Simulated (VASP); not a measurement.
A run of VASP 6.6.1 is set up as follows.

INCAR

```
PREC = Accurate
ENCUT = 520
EDIFF = 1E-6
ISMEAR = -1
SIGMA = 0.08
LREAL = False
LASPH = True
NELM = 60
ALGO = Normal
ISIF = 2
LWAVE = False
LCHARG = False
GGA = PE
NBANDS = 12
```

The input KPOINTS:

```
Automatic mesh
0
Gamma
  12 12 12
```

POSCAR

```
Au
1.0
    2.7200788651      0.0000000000      0.0000000000
    0.0000000000      2.7200788651      0.0000000000
    0.0000000000      0.0000000000      2.7200788651
Au
1
Direct
    0.0000000000      0.0000000000      0.0000000000
```

Potentials or basis: VASP PAW PBE potentials, release 64 (Au).

Run with:

```bash
$ cat potpaw_PBE.64/Au/POTCAR > POTCAR
$ mpirun -np 1 vasp_std > vasp.out
```

Problem. Predict the pressure.

Solution. 3.3 GPa.

Cost: the PBE single point behind this took 15 s (wall time) on one MPI rank of Intel Xeon 8259CL. The host was shared with other jobs.
